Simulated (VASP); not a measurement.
Set up this calculation in VASP 6.6.1, as the native input.

* Task: single point
* Functional: LDA
* Potentials or basis: VASP PAW LDA potentials, release 64 (Si, O)
* Cutoff: 600 eV
* k mesh: 6 × 6 × 4
* Occupations: gaussian, width 0.02 eV
* Spin: no spin polarisation
* Dipole correction: no
* Further INCAR settings: ALGO = Normal; EDIFF = 1e-06; NBANDS = 34

The structure of SiO2 (eos) lies in POSCAR:

```
SiO2
1.0
    4.6950616707      0.0000000000      0.0000000000
   -2.3475308354      4.0660426792      0.0000000000
    0.0000000000      0.0000000000      5.2456664178
Si O
3 6
Direct
    0.4513340304      0.0000000000      0.6666666667
    0.0000000000      0.4513340304      0.3333333333
    0.5486659696      0.5486659696      0.0000000000
    0.4022016987      0.2966801498      0.7634756880
    0.2966801498      0.4022016987      0.2365243120
    0.7033198502      0.1055215489      0.4301423546
    0.5977983013      0.8944784511      0.9031909787
    0.8944784511      0.5977983013      0.0968090213
    0.1055215489      0.7033198502      0.5698576454
```

This cell differs from its parent crystal: volume scaled by 0.91, then relaxed in part.

One way to write it, as run:

INCAR

```
SYSTEM = SiO2
PREC = Accurate
ENCUT = 600
EDIFF = 1E-6
ISMEAR = 0
SIGMA = 0.02
LREAL = .FALSE.
LASPH = .TRUE.
NELM = 120
ALGO = Normal
ISIF = 2
LWAVE = .FALSE.
LCHARG = .FALSE.
GGA = CA
NBANDS = 34
GGA_COMPAT = .FALSE.
```

KPOINTS

```
regular mesh
0
G
  6 6 4
  0 0 0
```

Potentials or basis: VASP PAW LDA potentials, release 64 (Si, O).

Command:

```console
$ cat potpaw_LDA.64/Si/POTCAR potpaw_LDA.64/O/POTCAR > POTCAR
$ mpirun -np 1 vasp_std > vasp.out
```

Results of the run:

* Pressure: 4.7 GPa
* Largest force: 0.025 eV/Å
* Band gap on the k mesh: 6.16 eV, indirect (least direct gap 6.34 eV)

Wall time 2.2 min on 1 thread of Intel Xeon 8259CL (shared host), peak memory 0.23 GiB.
